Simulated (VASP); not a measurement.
# BeTe2 (P3m1) in VASP: notebook

BeTe2 is run at these levels: PBE; tasks: relaxation of cell and atoms, single point.

All numbers are computed with VASP 6.6.1; they aren't measurements. Logs are shortened: lines on timing, memory, paths and dates and some standing lists are left out, and cuts for length are marked.

### Step 1. The cell of the first run

It takes space group P3m1 (No. 156, trigonal). Conventional cell: a = 3.514 Å, b = 3.514 Å, c = 7.168 Å, α = 90.00°, β = 90.00°, γ = 120.00°. Be (site symmetry 3m) has 4 Te at 2.39 Å within 3.2 Å. Within 3.2 Å of Te (site symmetry 3m) lie 1 Be at 2.39 Å. Te (site symmetry 3m) has 3 Be at 2.39 Å within 3.2 Å.

The cell was generated, and may not be a known phase.

### Step 2. Relaxation of cell and atoms, PBE

Input file INCAR:

```
  ALGO = Normal
  EDIFF = 1E-7
  EDIFFG = -0.04
  ENCUT = 600
  GGA = PE
  GGA_COMPAT = False
  IBRION = 2
  ISIF = 3
  ISMEAR = 0
  LASPH = True
  LCHARG = False
  LREAL = False
  LWAVE = False
  NELM = 120
  NELMIN = 4
  NSW = 90
  PREC = Accurate
  SIGMA = 0.1
```

Input file KPOINTS:

```
k-points
0
Gamma
  6 6 4
```

Input file POSCAR:

```
BeTe2
1.0
    3.5138467104      0.0000000000      0.0000000000
   -1.7569233552      3.0430805162      0.0000000000
    0.0000000000      0.0000000000      7.1680790727
Be Te
1 2
Direct
    0.3333333333      0.6666666667      0.0000495884
    0.3333333333      0.6666666667      0.3328682601
    0.0000000000      0.0000000000      0.8226173015
```

Potentials or basis: VASP PAW PBE potentials, release 64 (Be, Te).

Command:

```console
$ cat potpaw_PBE.64/Be/POTCAR potpaw_PBE.64/Te/POTCAR > POTCAR
$ mpirun -np 1 vasp_std > vasp.out
```

OUTCAR:

```text
EDIFF = 1E-7
   EDIFFG = -0.04
   ENCUT = 600
   GGA = PE
   IBRION = 2
   ISIF = 3
   ISMEAR = 0
   LASPH = True
   LREAL = False
   NELM = 120
   NELMIN = 4
   NSW = 90
   PREC = Accurate

 ion  position               nearest neighbor table
   1  0.333  0.667  0.000-   2 2.39   3 2.39   3 2.39   3 2.39
   2  0.333  0.667  0.333-   1 2.39
   3  0.000  0.000  0.823-   1 2.39   1 2.39   1 2.39

  LATTYP: Found a hexagonal cell.
 ALAT       =     3.5138467104
 C/A-ratio  =     2.0399521275

  Lattice vectors:

 A1 = (   3.5138467104,   0.0000000000,   0.0000000000)
 A2 = (  -1.7569233552,   3.0430805162,   0.0000000000)
 A3 = (   0.0000000000,   0.0000000000,   7.1680790727)

Analysis of symmetry for initial positions (statically):
=====================================================================
 Subroutine PRICEL returns:
 Original cell was already a primitive cell.

 Routine SETGRP: Setting up the symmetry group for a
 hexagonal supercell.

 Subroutine GETGRP returns: Found  6 space group operations
 (whereof  6 operations were pure point group operations)
 out of a pool of 24 trial point group operations.

The static configuration has the point symmetry C_3v.

Analysis of symmetry for dynamics (positions and initial velocities):
=====================================================================
 Subroutine PRICEL returns:
 Original cell was already a primitive cell.

 Routine SETGRP: Setting up the symmetry group for a
 hexagonal supercell.

 Subroutine GETGRP returns: Found  6 space group operations
 (whereof  6 operations were pure point group operations)
 out of a pool of 24 trial point group operations.

The dynamic configuration has the point symmetry C_3v.

 Subroutine INISYM returns: Found  6 space group operations
 (whereof  6 operations are pure point group operations),
 and found     1 'primitive' translations

----------------------------------------------------------------------------------------

                                     Primitive cell

  volume of cell :      76.6477

  direct lattice vectors                    reciprocal lattice vectors
     3.513846710  0.000000000  0.000000000     0.284588396  0.164307187  0.000000000
    -1.756923355  3.043080516  0.000000000     0.000000000  0.328614374  0.000000000
     0.000000000  0.000000000  7.168079073     0.000000000  0.000000000  0.139507390

  length of vectors
     3.513846710  3.513846710  7.168079073     0.328614374  0.328614374  0.139507390

  position of ions in fractional coordinates (direct lattice)
     0.333333333  0.666666667  0.000049588
     0.333333333  0.666666667  0.332868260
     0.000000000  0.000000000  0.822617302

  ion indices of the primitive-cell ions
   primitive index   ion index
                 1           1
                 2           2
                 3           3

----------------------------------------------------------------------------------------

 KPOINTS: k-points

Automatic generation of k-mesh.
 Grid dimensions read from file:
 generate k-points for:    6    6    4

 Generating k-lattice:

  Cartesian coordinates                     Fractional coordinates (reciprocal lattice)
     0.047431399  0.027384531  0.000000000     0.166666667  0.000000000  0.000000000
     0.000000000  0.054769062  0.000000000     0.000000000  0.166666667  0.000000000
     0.000000000  0.000000000  0.034876847     0.000000000  0.000000000  0.250000000

  Length of vectors
     0.054769062  0.054769062  0.034876847

  Shift w.r.t. Gamma in fractional coordinates (k-lattice)
     0.000000000  0.000000000  0.000000000

 Subroutine IBZKPT returns following result:
 ===========================================

 Found     24 irreducible k-points:

 Following reciprocal coordinates:
            Coordinates               Weight
  0.000000  0.000000  0.000000      1.000000
  0.166667  0.000000  0.000000      6.000000
  0.333333 -0.000000  0.000000      6.000000
  0.500000  0.000000  0.000000      3.000000
  0.166667  0.166667  0.000000      6.000000
  0.333333  0.166667  0.000000     12.000000
[... 16 lines left out ...]
  0.333333  0.166667  0.500000     12.000000
  0.333333  0.333333  0.500000      2.000000
   k-points           NKPTS =     24   k-points in BZ     NKDIM =     24   number of bands    NBANDS=     11
   number of dos      NEDOS =    301   number of ions     NIONS =      3
   total plane-waves  NPLWV =  47040
   dimension x,y,z NGX =    28 NGY =   28 NGZ =   60
   dimension x,y,z NGXF=    56 NGYF=   56 NGZF=  120
   ions per type =               1   2
   NGX,Y,Z   is equivalent  to a cutoff of  13.25, 13.25, 13.92 a.u.
   NGXF,Y,Z  is equivalent  to a cutoff of  26.49, 26.49, 27.83 a.u.
 SYSTEM =  unknown system
   PREC   = accura    normal or accurate (medium, high low for compatibility)
   ISTART =      0    job   : 0-new  1-cont  2-samecut
   ICHARG =      2    charge: 1-file 2-atom 10-const
   ISPIN  =      1    spin polarized calculation?
   LNONCOLLINEAR =      F non collinear calculations
   LSORBIT =      F    spin-orbit coupling
   LASPH  =      T    aspherical Exc in radial PAW
   ENCUT  =  600.0 eV  44.10 Ry    6.64 a.u.   7.02  7.02 14.32*2*pi/ulx,y,z
   NELM   =    120;   NELMIN=  4; NELMDL= -5     # of ELM steps
   EDIFF  = 0.1E-06   stopping-criterion for ELM
   LREAL  =      F    real-space projection
   EDIFFG = -.4E-01   stopping-criterion for IOM
   NSW    =     90    number of steps for IOM
   IBRION =      2    ionic relax: 0-MD 1-quasi-New 2-CG
   NFREE  =      1    steps in history (QN), initial steepest desc. (CG)
   ISIF   =      3    stress and relaxation
   ISYM   =      2    0-nonsym 1-usesym 2-fastsym
   POTIM  = 0.5000    time-step for ionic-motion
   TEBEG  =    0.0;   TEEND  =   0.0 temperature during run
   PSTRESS=    0.0 pullay stress
   NELECT =      14.0000    total number of electrons
   NUPDOWN=      -1.0000    fix difference up-down
   EMIN   =  10.00;   EMAX   =-10.00  energy-range for DOS
   EFERMI =   0.00;   METHOD = LEGACY
   ISMEAR =     0;   SIGMA  =   0.10  broadening in eV -4-tet -1-fermi 0-gaus
   EFERMI_NEDOS =   21; number of points for ismear=-14 and -15
   IALGO  =     38    algorithm
   IMIX   =      4    mixing-type and parameters
     AMIX     =   0.40;   BMIX     =  1.00
     AMIX_MAG =   1.60;   BMIX_MAG =  1.00
  volume/ion in A,a.u.               =      25.55       172.41
  Fermi-wavevector in a.u.,A,eV,Ry     =   0.928862  1.755295 11.738895  0.862784
  Thomas-Fermi vector in A             =   2.055084
   LORBIT       =      0    0 simple, 1 ext, 2 COOP (PROOUT), +10 PAW based schemes
   GGA     = PE    functional components
   LHFCALC =     F    Hartree Fock is set to
   AEXX    =    0.0000 exact exchange contribution
   IVDW    =     0    specifies the selected vdW correction
   LEPSILON=     F    determine dielectric tensor
   LRPA    =     F    only Hartree local field effects (RPA)
 conjugate gradient relaxation of ions
 non-spin polarized calculation
 Gauss-broadening in eV      SIGMA  =   0.10
  energy-cutoff  :      600.00
  volume of cell :       76.65
 maximum number of plane-waves:      2595
   NGX = 13   NGY = 13   NGZ = 29

--------------------------------------- Ionic step        1  -------------------------------------------

 number of electron      14.0000000 magnetization

 Free energy of the ion-electron system (eV)
  ---------------------------------------------------
  ext. energy  EPLUGINS =         0.00000000
  ---------------------------------------------------
  free energy    TOTEN  =       -10.00224950 eV

  energy without entropy =       -9.99690738  energy(sigma->0) =       -9.99957844

------------------------ aborting loop because EDIFF is reached ----------------------------------------

  FORCE on cell =-STRESS in cart. coord.  units (eV):
  Direction    XX          YY          ZZ          XY          YZ          ZX
  --------------------------------------------------------------------------------------
  -------------------------------------------------------------------------------------
  Total        0.4632528      0.4632528      1.2321589      0.0000000     -0.0000000      0.0000000
  in kB        9.6834376      9.6834376     25.7559912      0.0000000     -0.0000000      0.0000000
  external PRESSURE =      15.0409555 kB  Pullay stress =       0.0000000 kB
[... 92 lines left out ...]
  FREE ENERGIE OF THE ION-ELECTRON SYSTEM (eV)
  ---------------------------------------------------
  free  energy   TOTEN  =       -10.0186479369 eV

  energy  without entropy=      -10.0131807628  energy(sigma->0) =      -10.01591435

 E-fermi :   4.7291     XC(G=0):  -8.8336

 val. band max:        4.3494301749   @ k =   0.3333  -0.0000   0.5000
 cond. band min:       4.7744176851   @ k =   0.1667   0.0000   0.5000
 fundamental gap:      0.4249875101
 Fermi energy:         4.7290715868

 k-point     1 :       0.0000    0.0000    0.0000
  band No.  band energies     occupation
      1      -7.8296      2.00000
      2      -7.1929      2.00000
      3      -0.3118      2.00000
      4       3.1386      2.00000
      5       6.0982      0.00000
      6       6.0982      0.00000
      7       6.9451      0.00000
      8       6.9451      0.00000
      9       7.7167      0.00000
     10      10.5329      0.00000
     11      10.5329      0.00000
[... 309 lines left out ...]
 k-point    24 :       0.3333    0.3333    0.5000
  band No.  band energies     occupation
      1      -5.3435      2.00000
      2      -5.1765      2.00000
      3       0.0772      2.00000
      4       0.7047      2.00000
      5       1.3739      2.00000
      6       1.7049      2.00000
      7       2.9447      2.00000
      8       3.6858      2.00000
      9       8.0853      0.00000
     10       8.7480      0.00000
     11       9.6011      0.00000

[... ionic steps 4 to 10 ...]

--------------------------------------- Ionic step       11  -------------------------------------------

 number of electron      14.0000000 magnetization

------------------------ aborting loop because EDIFF is reached ----------------------------------------

  FORCE on cell =-STRESS in cart. coord.  units (eV):
  Direction    XX          YY          ZZ          XY          YZ          ZX
  --------------------------------------------------------------------------------------
  -------------------------------------------------------------------------------------
  Total        0.0062520      0.0062520      0.0262769      0.0000000      0.0000000      0.0000000
  in kB        0.1173239      0.1173239      0.4931080      0.0000000      0.0000000      0.0000000
  external PRESSURE =       0.2425852 kB  Pullay stress =       0.0000000 kB
[... 59 lines left out ...]
  energy  without entropy=      -10.0539304992  energy(sigma->0) =      -10.05699136

--------------------------------------- Ionic step       13  -------------------------------------------

 number of electron      14.0000000 magnetization

 Free energy of the ion-electron system (eV)
  ---------------------------------------------------
  ext. energy  EPLUGINS =         0.00000000
  ---------------------------------------------------
  free energy    TOTEN  =       -10.06021582 eV

  energy without entropy =      -10.05409760  energy(sigma->0) =      -10.05715671

 E-fermi :   4.3617     XC(G=0):  -8.6429

 val. band max:        3.9138049570   @ k =   0.3333  -0.0000   0.5000
 cond. band min:       4.4141452369   @ k =   0.1667   0.0000   0.5000
 fundamental gap:      0.5003402799
 Fermi energy:         4.3616680900

 k-point     1 :       0.0000    0.0000    0.0000
  band No.  band energies     occupation
      1      -8.1043      2.00000
      2      -7.4874      2.00000
      3      -0.4977      2.00000
      4       2.7623      2.00000
      5       5.6453      0.00000
      6       5.6453      0.00000
      7       6.5125      0.00000
      8       6.5125      0.00000
      9       7.3732      0.00000
     10      10.1085      0.00000
     11      10.1085      0.00000
[... 350 lines left out ...]
  FREE ENERGIE OF THE ION-ELECTRON SYSTEM (eV)
  ---------------------------------------------------
  free  energy   TOTEN  =       -10.0602158157 eV

  energy  without entropy=      -10.0540976019  energy(sigma->0) =      -10.05715671

 reached required accuracy - stopping structural energy minimisation
```

It took 4.3 min on 1 thread of Intel Xeon 8481C, shared host; peak memory 0.23 GiB.

Results:

```
Free energy                           : -10.0602 eV
Relaxed volume                        : 28.51 Å³/atom
Relaxed cell                          : a = 3.535 Å, b = 3.535 Å, c = 7.904 Å, α = 90.00°, β = 90.00°, γ = 120.00°
Space group after relaxing (to 0.1 Å) : P3m1 (No. 156)
Energy gained by relaxing             : 19.3 meV/atom
Ionic steps                           : 13
Pressure after relaxing               : 0.0 GPa
Largest force after relaxing          : 0.025 eV/Å
Band gap on the k mesh                : zero (bands 7 and 8 overlap by 3.48 eV)
```

Forces in eV/Å, atoms in the order of the input:
```
Be   0.000  0.000  0.025
Te   0.000  0.000 -0.015
Te   0.000  0.000 -0.011
```

The path:
```tsv
step	energy change (eV)	largest force (eV/Å)	pressure (GPa)	volume (Å³)
1	0.0000	0.1964	1.50	76.65
2	-0.0164	0.3070	-0.24	79.34
3	-0.0164	0.3039	-0.21	79.29
4	-0.0243	0.2488	-0.13	79.58
5	-0.0402	0.1768	0.18	80.42
6	-0.0417	0.3892	1.04	82.07
7	-0.0455	0.2623	0.66	81.39
8	-0.0512	0.1799	0.32	82.61
9	-0.0550	0.1558	-0.22	84.75
10	-0.0574	0.0592	-0.07	85.15
11	-0.0578	0.0464	0.02	85.38
12	-0.0578	0.0485	0.03	85.39
13	-0.0580	0.0254	0.01	85.53
```

Final structure:
```
Be Te
1.0
     3.53479    0.00000    0.00000
    -1.76740    3.06122    0.00000
     0.00000    0.00000    7.90386
Be Te
1 2
Cartesian
  0.0000 2.0408 0.0436
  0.0000 2.0408 2.4341
  0.0000 0.0000 6.6555
```

Caveat: spin-orbit coupling is left out, which moves the levels of the heavy elements; this functional lacks dispersion, which binds layers or chains, so the pressure and a relaxed spacing across them are unreliable.

### Step 3. Single point, PBE

Input file INCAR:

```
SYSTEM = BeTe2
PREC = Accurate ; ENCUT = 600
EDIFF = 1E-6 ; ISMEAR = 0
SIGMA = 0.1 ; LREAL = .False.
LASPH = .True. ; NELM = 120
ALGO = Normal ; ISIF = 2
LWAVE = .False. ; LCHARG = .True.
GGA = PE ; LELF = .True.
LVHAR = .True. ; NBANDS = 14
GGA_COMPAT = .False.
```

Input file KPOINTS:

```
regular mesh
0
Gamma
  6 6 4
  0 0 0
```

POSCAR is that of step 2.

Potentials or basis: VASP PAW PBE potentials, release 64 (Be, Te).

Command:

```console
$ cat potpaw_PBE.64/Be/POTCAR potpaw_PBE.64/Te/POTCAR > POTCAR
$ mpirun -np 1 vasp_std > vasp.out
```

Wall time 33 s (1 thread of Intel Xeon 8481C, shared host); peak memory 0.21 GiB.

Results (log left out):

| Property | Result |
| --- | --- |
| Free energy | -10.0022 eV |
| Pressure | 1.5 GPa |
| Largest force | 0.196 eV/Å |
| Band gap on the k mesh | zero (bands 7 and 8 overlap by 3.88 eV) |

Forces in eV/Å, atoms in the order of the input:
```
Be   0.000  0.000  0.196
Te   0.000  0.000 -0.123
Te   0.000  0.000 -0.074
```

Stress tensor (GPa, compression positive):
```
0.97 0.00 0.00
0.00 0.97 0.00
0.00 0.00 2.58
```

Levels at points of the mesh, in eV from the Fermi level:
```
           k point  band 5  band 6  band 7  band 8  band 9  band 10
(0.00, 0.00, 0.00)    1.24    1.24    2.25    2.25    3.33     5.74
(0.50, 0.00, 0.00)   -2.80   -1.54   -0.98    0.58    3.76     4.00
(0.00, 0.00, 0.50)    1.32    1.32    2.14    2.14    5.64     5.75
(0.50, 0.00, 0.50)   -2.01   -1.38   -0.87    0.37    2.77     3.62
```

Caveat: spin-orbit coupling is left out, which moves the levels of the heavy elements; this functional lacks dispersion, which binds layers or chains, so the pressure and a relaxed spacing across them are unreliable.

The gap in the log of VASP goes by the Fermi energy; the results here count the filled bands.